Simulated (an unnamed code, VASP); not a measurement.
# One calculation of Al5Co3Ru2, two programs

```
CELL_PARAMETERS angstrom
2.92589 0.00045 -0.00014
0.00045 2.92660 -0.00008
-0.00093 -0.00065 14.55828
ATOMIC_POSITIONS crystal
Al 0.00000 0.99987 0.59777
Al 0.99995 0.99994 0.80501
Al 0.00003 0.00009 0.00000
Al 0.00002 0.00008 0.19499
Al 0.00005 0.99998 0.40223
Co 0.49993 0.50013 0.90446
Co 0.50000 0.50014 0.09553
Co 0.50003 0.49983 0.50000
Ru 0.49995 0.49990 0.70173
Ru 0.50003 0.50004 0.29828
```

Change from the starting cell: cell x1, atoms moved at random (sigma 0.15 Å) and cell strained at random (1.5 %), then relaxed without symmetry.

Alike in both runs: functional PBE; k mesh 8 × 8 × 2; occupations gaussian, width 0.2 eV; no spin polarisation.

The unnamed code relaxed the structure, and its values are those at the end. VASP's run is a single point on that final structure, the one shown.

```csv
,VASP,unnamed code
version,VASP 6.6.1,unnamed code
potentials or method,"VASP PAW PBE potentials, release 64 (Al, Co, Ru_pv)","scalar-relativistic, plane waves, PAW"
plane-wave cutoff (eV),600,420
valence electrons in the cell,70,98
```

|  | VASP | unnamed code | unnamed code less VASP |
| --- | --- | --- | --- |
| gap on the k mesh at the Fermi level (eV) | none | none | - |
| pressure (GPa) | 0.1 | 0.1 | +0.04 |
| rms of the force components (eV/Å) | 0.006 | 0.005 | -0.0018 |

A gap of «none» marks a metal or a gap that the smearing closes. VASP's potentials hold 70 valence electrons a cell and the unnamed code's 98, so a difference there can come from the potentials and not from the codes.

How long it took:

|  | unnamed code | VASP |
| --- | --- | --- |
| wall time | 128 s | not given |
| run on | 4 threads | 1 core |
| processor | Intel Xeon at 2.5 GHz (Skylake/Cascade Lake) | virtual AMD Turin |
| launch command | `dft run input.yaml --threads 4 --pin off --max-ram 8192MiB --backend cpu --events-out ev --progress --plain --runs-dir out` | `mpirun -np 1 vasp_std > vasp.out` |

Each run was timed once on a shared host, so it is rough. The unnamed code's time covers its whole relaxation, of 5 steps. The unnamed code was a development build.
